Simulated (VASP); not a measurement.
Runs of VASP 6.6.1 on Tl. The structure is that of space group P6_3/mmc (No. 194), or close to it. The cells are those of the table. 

```csv
task,level,spin,cell,k mesh,cutoff (eV),smearing,dipole correction,grid for exact exchange (PRECFOCK),share of exact exchange,tolerance level,purpose,gap on the mesh (eV),pressure (GPa),moment (μB),relaxed volume (Å³/atom)
relaxation of cell and atoms,PBEsol+D4,off,"relaxed from a = 3.456, b = 3.456, c = 5.525 Å, angles 90.0, 90.0, 120.0°, 2 atoms",9 × 9 × 5,600,fermi-dirac 0.05 eV,no,-,-,-,-,none,0.0,-,(a)
single point,PBE0,"non-collinear, zero start, SOC","a = 3.456, b = 3.456, c = 5.525 Å, angles 90.0, 90.0, 120.0°, 2 atoms",5 × 5 × 3,520,methfessel-paxton 0.1 eV,no,Normal,0.25,-,-,-,(b),0.00,-
relaxation of cell and atoms,PBEsol+D3(BJ),off,"relaxed from a = 3.456, b = 3.456, c = 5.525 Å, angles 90.0, 90.0, 120.0°, 2 atoms",9 × 9 × 5,600,fermi-dirac 0.05 eV,no,-,-,-,-,none,0.0,-,27.03
electric field gradients,PBE,"non-collinear, zero start, SOC","a = 3.456, b = 3.456, c = 5.525 Å, angles 90.0, 90.0, 120.0°, 2 atoms",9 × 9 × 5,520,methfessel-paxton 0.01 eV,no,-,-,-,-,-,3.0,0.00,-
relaxation of cell and atoms,PBEsol,off,"relaxed from a = 3.479, b = 3.479, c = 5.562 Å, angles 90.0, 90.0, 120.0°, 2 atoms",12 × 12 × 7,610,methfessel-paxton 0.05 eV,-,-,-,screening,cell,none,0.0,-,28.71
```

Alike in all rows: potentials or basis VASP PAW PBE potentials, release 64 (Tl_d).

Task: Estimate the missing entries.

Result: (a) 27.74; (b) 1.4.

Caveats: some runs use coarse meshes; the PAW data sets were made with another functional, which shifts forces and pressure a little (at least some runs); spin-orbit coupling is left out, which moves the levels of the heavy elements (at least some runs).

A k mesh can miss the band edges, and rows without SOC leave out spin-orbit coupling on Tl.

A gap of «none» marks levels without a gap at the run's occupations.

Timing: 5 timed runs behind this (inputs of 2 atoms) needed 1.7 to 59 min of wall time each (median 4.3 min), on 1 to 4 MPI ranks of various Intel Xeon processors. Among them: PBEsol+D4 cell relaxation, 1.7 min on one MPI rank; PBEsol+D3(BJ) cell relaxation, 2.7 min on one MPI rank; PBEsol cell relaxation, 4.9 min on one MPI rank; PBE0 single point with spin-orbit coupling, 59 min on 4 MPI ranks. Launch command of the longest: `mpirun -np 4 vasp_ncl > vasp.out`. Each time covers all that its run computed. The hosts were shared with other jobs.
